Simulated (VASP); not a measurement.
# Al6N (F-43m) in VASP: single point with PBE

Aim: the single point of Al6N with PBE.

Everything below comes from runs of VASP 6.6.1. Logs are shortened: lines on timing, memory, paths and dates and some standing lists are left out, and cuts for length are marked.

## Step 1: The cell of the first run

It takes space group F-43m (No. 216, cubic). The conventional cell has a = 7.869 Å, b = 7.869 Å, c = 7.869 Å, α = 90.00°, β = 90.00°, γ = 90.00°. Within 4.3 Å of Al (site symmetry -43m) lie 16 Al at 3.24 to 3.41 Å and 6 N at 3.93 Å. Within 2.4 Å of Al (site symmetry 3m) lie 1 N at 1.84 Å. Within 4.3 Å of Al (site symmetry -43m) lie 16 Al at 3.29 to 3.41 Å and 4 N at 3.41 Å. Within 2.4 Å of N (site symmetry -43m) lie 4 Al at 1.84 Å.

The cell was generated, and may not be a known phase.

## Step 2: Single point, PBE

INCAR reads:

```
ALGO = Normal ; EDIFF = 1E-6
ENCUT = 600 ; GGA = PE
GGA_COMPAT = False ; ISIF = 2
ISMEAR = 0 ; LASPH = True
LCHARG = False ; LREAL = False
LWAVE = False ; NBANDS = 20
NELM = 120 ; PREC = Accurate
SIGMA = 0.2
```

KPOINTS reads:

```
k-points
0
Gamma
  4 4 4
```

POSCAR reads:

```
Al6N
1.0
    0.0000000000      3.9346665878      3.9346665878
    3.9346665878      0.0000000000      3.9346665878
    3.9346665878      3.9346665878      0.0000000000
Al N
6 1
Direct
    0.2500000000      0.2500000000      0.2500000000
    0.8851272100      0.8851272100      0.8851272100
    0.8851272100      0.8851272100      0.3446183700
    0.8851272100      0.3446183700      0.8851272100
    0.3446183700      0.8851272100      0.8851272100
    0.5000000000      0.5000000000      0.5000000000
    0.7500000000      0.7500000000      0.7500000000
```

Potentials or basis: VASP PAW PBE potentials, release 64 (Al, N).

Run with:

```sh
> cat potpaw_PBE.64/Al/POTCAR potpaw_PBE.64/N/POTCAR > POTCAR
> mpirun -np 1 vasp_std > vasp.out
```

OUTCAR:

```text
EDIFF = 1E-6
   ENCUT = 600
   GGA = PE
   ISIF = 2
   ISMEAR = 0
   LASPH = True
   LREAL = False
   NELM = 120
   PREC = Accurate

 ion  position               nearest neighbor table
   1  0.250  0.250  0.250-   2 3.24   3 3.24   4 3.24   2 3.24   3 3.24   5 3.24   2 3.24   4 3.24
                             5 3.24   3 3.24   4 3.24   5 3.24
   2  0.885  0.885  0.885-   7 1.84   4 2.56   5 2.56   3 2.56   3 3.01   4 3.01   5 3.01   1 3.24
                             1 3.24   1 3.24   6 3.29   6 3.29   6 3.29
   3  0.885  0.885  0.345-   7 1.84   4 2.56   5 2.56   2 2.56   2 3.01   4 3.01   5 3.01   1 3.24
                             1 3.24   1 3.24   6 3.29   6 3.29   6 3.29
   4  0.885  0.345  0.885-   7 1.84   3 2.56   5 2.56   2 2.56   2 3.01   3 3.01   5 3.01   1 3.24
                             1 3.24   1 3.24   6 3.29   6 3.29   6 3.29
   5  0.345  0.885  0.885-   7 1.84   3 2.56   4 2.56   2 2.56   3 3.01   4 3.01   2 3.01   1 3.24
                             1 3.24   1 3.24   6 3.29   6 3.29   6 3.29
   6  0.500  0.500  0.500-   3 3.29   4 3.29   5 3.29   2 3.29   4 3.29   5 3.29   2 3.29   3 3.29
                             5 3.29   2 3.29   3 3.29   4 3.29
   7  0.750  0.750  0.750-   3 1.84   4 1.84   5 1.84   2 1.84

  LATTYP: Found a face centered cubic cell.
 ALAT       =     7.8693331756

  Lattice vectors:

 A1 = (   0.0000000000,   3.9346665878,   3.9346665878)
 A2 = (   3.9346665878,   0.0000000000,   3.9346665878)
 A3 = (   3.9346665878,   3.9346665878,   0.0000000000)

Analysis of symmetry for initial positions (statically):
=====================================================================
 Subroutine PRICEL returns:
 Original cell was already a primitive cell.

 Routine SETGRP: Setting up the symmetry group for a
 face centered cubic supercell.

 Subroutine GETGRP returns: Found 24 space group operations
 (whereof 24 operations were pure point group operations)
 out of a pool of 48 trial point group operations.

The static configuration has the point symmetry T_d .

Analysis of symmetry for dynamics (positions and initial velocities):
=====================================================================
 Subroutine PRICEL returns:
 Original cell was already a primitive cell.

 Routine SETGRP: Setting up the symmetry group for a
 face centered cubic supercell.

 Subroutine GETGRP returns: Found 24 space group operations
 (whereof 24 operations were pure point group operations)
 out of a pool of 48 trial point group operations.

The dynamic configuration has the point symmetry T_d .

 Subroutine INISYM returns: Found 24 space group operations
 (whereof 24 operations are pure point group operations),
 and found     1 'primitive' translations

----------------------------------------------------------------------------------------

                                     Primitive cell

  volume of cell :     121.8299

  direct lattice vectors                    reciprocal lattice vectors
     0.000000000  3.934666588  3.934666588    -0.127075570  0.127075570  0.127075570
     3.934666588  0.000000000  3.934666588     0.127075570 -0.127075570  0.127075570
     3.934666588  3.934666588  0.000000000     0.127075570  0.127075570 -0.127075570

  length of vectors
     5.564458852  5.564458852  5.564458852     0.220101344  0.220101344  0.220101344

  position of ions in fractional coordinates (direct lattice)
     0.250000000  0.250000000  0.250000000
     0.885127210  0.885127210  0.885127210
     0.885127210  0.885127210  0.344618370
     0.885127210  0.344618370  0.885127210
     0.344618370  0.885127210  0.885127210
     0.500000000  0.500000000  0.500000000
     0.750000000  0.750000000  0.750000000

  ion indices of the primitive-cell ions
   primitive index   ion index
                 1           1
                 2           2
                 3           3
                 4           4
                 5           5
                 6           6
                 7           7

----------------------------------------------------------------------------------------

 KPOINTS: k-points

Automatic generation of k-mesh.
 Grid dimensions read from file:
 generate k-points for:    4    4    4

 Generating k-lattice:

  Cartesian coordinates                     Fractional coordinates (reciprocal lattice)
    -0.031768893  0.031768893  0.031768893     0.250000000  0.000000000  0.000000000
     0.031768893 -0.031768893  0.031768893     0.000000000  0.250000000  0.000000000
     0.031768893  0.031768893 -0.031768893     0.000000000  0.000000000  0.250000000

  Length of vectors
     0.055025336  0.055025336  0.055025336

  Shift w.r.t. Gamma in fractional coordinates (k-lattice)
     0.000000000  0.000000000  0.000000000

 Subroutine IBZKPT returns following result:
 ===========================================

 Found      8 irreducible k-points:

 Following reciprocal coordinates:
            Coordinates               Weight
  0.000000  0.000000  0.000000      1.000000
  0.250000  0.000000  0.000000      8.000000
  0.500000  0.000000  0.000000      4.000000
  0.250000  0.250000  0.000000      6.000000
  0.500000  0.250000  0.000000     24.000000
 -0.250000  0.250000  0.000000     12.000000
  0.500000  0.500000  0.000000      3.000000
 -0.250000  0.500000  0.250000      6.000000
   k-points           NKPTS =      8   k-points in BZ     NKDIM =      8   number of bands    NBANDS=     20
   number of dos      NEDOS =    301   number of ions     NIONS =      7
   total plane-waves  NPLWV = 110592
   dimension x,y,z NGX =    48 NGY =   48 NGZ =   48
   dimension x,y,z NGXF=    96 NGYF=   96 NGZF=   96
   ions per type =               6   1
   NGX,Y,Z   is equivalent  to a cutoff of  14.34, 14.34, 14.34 a.u.
   NGXF,Y,Z  is equivalent  to a cutoff of  28.68, 28.68, 28.68 a.u.
 SYSTEM =  unknown system
   PREC   = accura    normal or accurate (medium, high low for compatibility)
   ISTART =      0    job   : 0-new  1-cont  2-samecut
   ICHARG =      2    charge: 1-file 2-atom 10-const
   ISPIN  =      1    spin polarized calculation?
   LNONCOLLINEAR =      F non collinear calculations
   LSORBIT =      F    spin-orbit coupling
   LASPH  =      T    aspherical Exc in radial PAW
   ENCUT  =  600.0 eV  44.10 Ry    6.64 a.u.  11.11 11.11 11.11*2*pi/ulx,y,z
   NELM   =    120;   NELMIN=  2; NELMDL= -5     # of ELM steps
   EDIFF  = 0.1E-05   stopping-criterion for ELM
   LREAL  =      F    real-space projection
   EDIFFG = 0.1E-04   stopping-criterion for IOM
   NSW    =      0    number of steps for IOM
   IBRION =     -1    ionic relax: 0-MD 1-quasi-New 2-CG
   NFREE  =      0    steps in history (QN), initial steepest desc. (CG)
   ISIF   =      2    stress and relaxation
   ISYM   =      2    0-nonsym 1-usesym 2-fastsym
   POTIM  = 0.5000    time-step for ionic-motion
   TEBEG  =    0.0;   TEEND  =   0.0 temperature during run
   PSTRESS=    0.0 pullay stress
   NELECT =      23.0000    total number of electrons
   NUPDOWN=      -1.0000    fix difference up-down
   EMIN   =  10.00;   EMAX   =-10.00  energy-range for DOS
   EFERMI =   0.00;   METHOD = LEGACY
   ISMEAR =     0;   SIGMA  =   0.20  broadening in eV -4-tet -1-fermi 0-gaus
   EFERMI_NEDOS =   21; number of points for ismear=-14 and -15
   IALGO  =     38    algorithm
   IMIX   =      4    mixing-type and parameters
     AMIX     =   0.40;   BMIX     =  1.00
     AMIX_MAG =   1.60;   BMIX_MAG =  1.00
  volume/ion in A,a.u.               =      17.40       117.45
  Fermi-wavevector in a.u.,A,eV,Ry     =   0.939145  1.774727 12.000258  0.881994
  Thomas-Fermi vector in A             =   2.066428
   LORBIT       =      0    0 simple, 1 ext, 2 COOP (PROOUT), +10 PAW based schemes
   GGA     = PE    functional components
   LHFCALC =     F    Hartree Fock is set to
   AEXX    =    0.0000 exact exchange contribution
   IVDW    =     0    specifies the selected vdW correction
   LEPSILON=     F    determine dielectric tensor
   LRPA    =     F    only Hartree local field effects (RPA)
 non-spin polarized calculation
 Gauss-broadening in eV      SIGMA  =   0.20
  energy-cutoff  :      600.00
  volume of cell :      121.83
 maximum number of plane-waves:      4092
 NGX is ok and might be reduce to    48

 number of electron      23.0000000 magnetization

 Free energy of the ion-electron system (eV)
  ---------------------------------------------------
  ext. energy  EPLUGINS =         0.00000000
  ---------------------------------------------------
  free energy    TOTEN  =       -30.29793188 eV

  energy without entropy =      -30.22862718  energy(sigma->0) =      -30.26327953

 E-fermi :   6.4572     XC(G=0):  -9.6918

 val. band max:        6.4329568033   @ k =   0.5000   0.2500   0.0000
 cond. band min:       6.6202805828   @ k =   0.2500   0.2500   0.0000
 fundamental gap:      0.1873237794
 Fermi energy:         6.4572183120

 k-point     1 :       0.0000    0.0000    0.0000
  band No.  band energies     occupation
      1     -10.1548      2.00000
      2      -2.5139      2.00000
      3      -0.0081      2.00000
      4      -0.0081      2.00000
      5      -0.0081      2.00000
      6       2.2868      2.00000
[... 12 lines left out ...]
     19      11.1047      0.00000
     20      14.4491      0.00000

 k-point     2 :       0.2500    0.0000    0.0000
  band No.  band energies     occupation
      1     -10.1299      2.00000
      2      -2.4925      2.00000
      3      -0.1487      2.00000
      4      -0.0866      2.00000
      5      -0.0866      2.00000
      6       1.5927      2.00000
[... 12 lines left out ...]
     19      11.9072      0.00000
     20      11.9072      0.00000

 k-point     3 :       0.5000    0.0000    0.0000
  band No.  band energies     occupation
      1     -10.1046      2.00000
      2      -2.4161      2.00000
      3      -0.6167      2.00000
      4      -0.1550      2.00000
      5      -0.1550      2.00000
      6       1.8381      2.00000
[... 12 lines left out ...]
     19      11.5849      0.00000
     20      11.7026      0.00000

 k-point     4 :       0.2500    0.2500    0.0000
  band No.  band energies     occupation
      1     -10.1219      2.00000
      2      -2.4612      2.00000
      3      -0.2845      2.00000
      4      -0.2845      2.00000
      5       0.3986      2.00000
      6       1.0395      2.00000
[... 12 lines left out ...]
     19      11.0361      0.00000
     20      12.0642      0.00000

 k-point     5 :       0.5000    0.2500    0.0000
  band No.  band energies     occupation
      1     -10.0970      2.00000
      2      -2.2841      2.00000
      3      -0.9881      2.00000
      4      -0.3532      2.00000
      5       0.4847      2.00000
      6       1.2832      2.00000
[... 12 lines left out ...]
     19      10.8235      0.00000
     20      11.4126      0.00000

 k-point     6 :      -0.2500    0.2500    0.0000
  band No.  band energies     occupation
      1     -10.1051      2.00000
      2      -2.3445      2.00000
      3      -0.9736      2.00000
      4      -0.1686      2.00000
      5       0.4676      2.00000
      6       1.5486      2.00000
[... 12 lines left out ...]
     19      11.3745      0.00000
     20      11.5773      0.00000

 k-point     7 :       0.5000    0.5000    0.0000
  band No.  band energies     occupation
      1     -10.0893      2.00000
      2      -2.2712      2.00000
      3      -0.5212      2.00000
      4      -0.5212      2.00000
      5       0.1983      2.00000
      6       0.4998      2.00000
[... 12 lines left out ...]
     19       9.8907      0.00000
     20      10.3429      0.00000

 k-point     8 :      -0.2500    0.5000    0.2500
  band No.  band energies     occupation
      1     -10.0890      2.00000
      2      -2.1235      2.00000
      3      -1.0646      2.00000
      4      -0.8730      2.00000
      5       1.0321      2.00000
      6       1.3282      2.00000
[... 12 lines left out ...]
     19      11.3611      0.00000
     20      11.4428      0.00000

------------------------ aborting loop because EDIFF is reached ----------------------------------------

  FORCE on cell =-STRESS in cart. coord.  units (eV):
  Direction    XX          YY          ZZ          XY          YZ          ZX
  --------------------------------------------------------------------------------------
  -------------------------------------------------------------------------------------
  Total        0.3917658      0.3917658      0.3917658      0.0000000     -0.0000000      0.0000000
  in kB        5.1520884      5.1520884      5.1520884      0.0000000     -0.0000000      0.0000000
  external PRESSURE =       5.1520884 kB  Pullay stress =       0.0000000 kB

 VOLUME and BASIS-vectors are now :
 -----------------------------------------------------------------------------
  energy-cutoff  :      600.00
  volume of cell :      121.83
      direct lattice vectors                 reciprocal lattice vectors
     0.000000000  3.934666588  3.934666588    -0.127075570  0.127075570  0.127075570
     3.934666588  0.000000000  3.934666588     0.127075570 -0.127075570  0.127075570
     3.934666588  3.934666588  0.000000000     0.127075570  0.127075570 -0.127075570

 POSITION                                       TOTAL-FORCE (eV/Angst)
 -----------------------------------------------------------------------------------
      1.96733      1.96733      1.96733         0.000000      0.000000      0.000000
      6.96536      6.96536      6.96536        -0.002344     -0.002344     -0.002344
      4.83864      4.83864      6.96536         0.002344      0.002344     -0.002344
      4.83864      6.96536      4.83864         0.002344     -0.002344      0.002344
      6.96536      4.83864      4.83864        -0.002344      0.002344      0.002344
      3.93467      3.93467      3.93467         0.000000      0.000000      0.000000
      5.90200      5.90200      5.90200         0.000000      0.000000      0.000000
 -----------------------------------------------------------------------------------
    total drift:                                0.000000      0.000000      0.000000

  FREE ENERGIE OF THE ION-ELECTRON SYSTEM (eV)
  ---------------------------------------------------
  free  energy   TOTEN  =       -30.2979318778 eV

  energy  without entropy=      -30.2286271767  energy(sigma->0) =      -30.26327953
```

Run time: 42 s. Hardware: 1 thread of Intel Xeon 8481C, shared host; peak memory 0.31 GiB.

Results:

```yaml
Free_energy: -30.2979 eV
Pressure: 0.5 GPa
Largest_force: 0.004 eV/Å
Band_gap_on_the_k_mesh: zero (an odd number of electrons rules out a gap without spin polarisation)
```

Forces in eV/Å, atoms in the order of the input:
```
Al   0.000  0.000  0.000
Al  -0.002 -0.002 -0.002
Al   0.002  0.002 -0.002
Al   0.002 -0.002  0.002
Al  -0.002  0.002  0.002
Al   0.000  0.000  0.000
N    0.000  0.000  0.000
```

The gap in the log of VASP goes by the Fermi energy; the results here count the filled bands.